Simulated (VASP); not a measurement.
A run of VASP 6.6.1:

File INCAR:

```
SYSTEM = ZrB2
PREC     = Accurate       ! precision mode
ENCUT    = 520            ! plane-wave cutoff, eV
EDIFF    = 1E-6           ! SCF threshold, eV
ISMEAR   = 0              ! smearing method
SIGMA    = 0.15           ! smearing width, eV
LREAL    = .False.        ! projectors in reciprocal space
LASPH    = .True.         ! aspherical terms in the spheres
NELM     = 100            ! most SCF steps
ALGO     = Normal         ! electronic algorithm
ISIF     = 2              ! what is computed and relaxed
LWAVE    = .False.        ! write WAVECAR
LCHARG   = .False.        ! write CHGCAR
GGA      = PS             ! functional
NBANDS   = 16             ! bands
```

KPOINTS

```
regular mesh
0
Gamma
  18 18 12
  0 0 0
```

The input POSCAR:

```
ZrB2
1.0
    3.2406370787      0.0000000000      0.0000000000
   -1.6203185394      2.8064740346      0.0000000000
    0.0000000000      0.0000000000      3.1904072040
Zr B
1 2
Direct
    0.0000000000      0.0000000000      0.0000000000
    0.3333333333      0.6666666667      0.5000000000
    0.6666666667      0.3333333333      0.5000000000
```

Potentials or basis: VASP PAW PBE potentials, release 64 (Zr_sv, B).

Launch:

```console
$ cat potpaw_PBE.64/Zr_sv/POTCAR potpaw_PBE.64/B/POTCAR > POTCAR
$ mpirun -np 1 vasp_std > vasp.out
```

Hardware: 1 thread of Intel(R) Xeon(R) 6975P-C (Granite Rapids), with other jobs on the host.

**Question.** How long does it take, and how much memory?

**Answer.** It took 27 s on 1 thread of Intel(R) Xeon(R) 6975P-C (Granite Rapids), on a shared host, peak memory 0.23 GiB. Counts: scf iterations 12, k points 259.
